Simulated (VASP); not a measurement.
Input of a VASP 6.6.1 run:

The input INCAR:

```
SYSTEM = CdO
PREC = Accurate
ENCUT = 700
EDIFF = 1E-6
ISMEAR = 0
SIGMA = 0.1
LREAL = .FALSE.
LASPH = .TRUE.
NELM = 120
ALGO = Normal
ISIF = 2
LWAVE = .FALSE.
LCHARG = .TRUE.
GGA = PE
LELF = .TRUE.
LVHAR = .TRUE.
NBANDS = 20
GGA_COMPAT = .FALSE.
```

Contents of KPOINTS:

```
regular mesh
0
G
  16 16 16
  0 0 0
```

The input POSCAR:

```
CdO
1.0
    0.0000000000      2.2710837170      2.2710837170
    2.2710837170      0.0000000000      2.2710837170
    2.2710837170      2.2710837170      0.0000000000
Cd O
1 1
Direct
    0.0000000000      0.0000000000      0.0000000000
    0.5000000000      0.5000000000      0.5000000000
```

Potentials or basis: VASP PAW PBE potentials, release 64 (Cd_sv_GW, O).

The run is started by

```bash
$ cat potpaw_PBE.64/Cd_sv_GW/POTCAR potpaw_PBE.64/O/POTCAR > POTCAR
$ mpirun -np 1 vasp_std > vasp.out
```

(1) Predict the band gap on the k mesh.

(2) Predict the pressure.

## Answers

(1) zero (bands 13 and 14 overlap by 0.21 eV).

(2) 25.7 GPa.

Caveat: the cell differs from its parent crystal (strained); the cell stands under pressure; semilocal functionals underestimate gaps, and a narrow one can read as zero.

The PBE single point behind this (2 atoms in its input) took 53 s of wall time on one MPI rank of Intel Xeon 6975P-C (Granite Rapids). The host was shared with other jobs, which can slow a run.
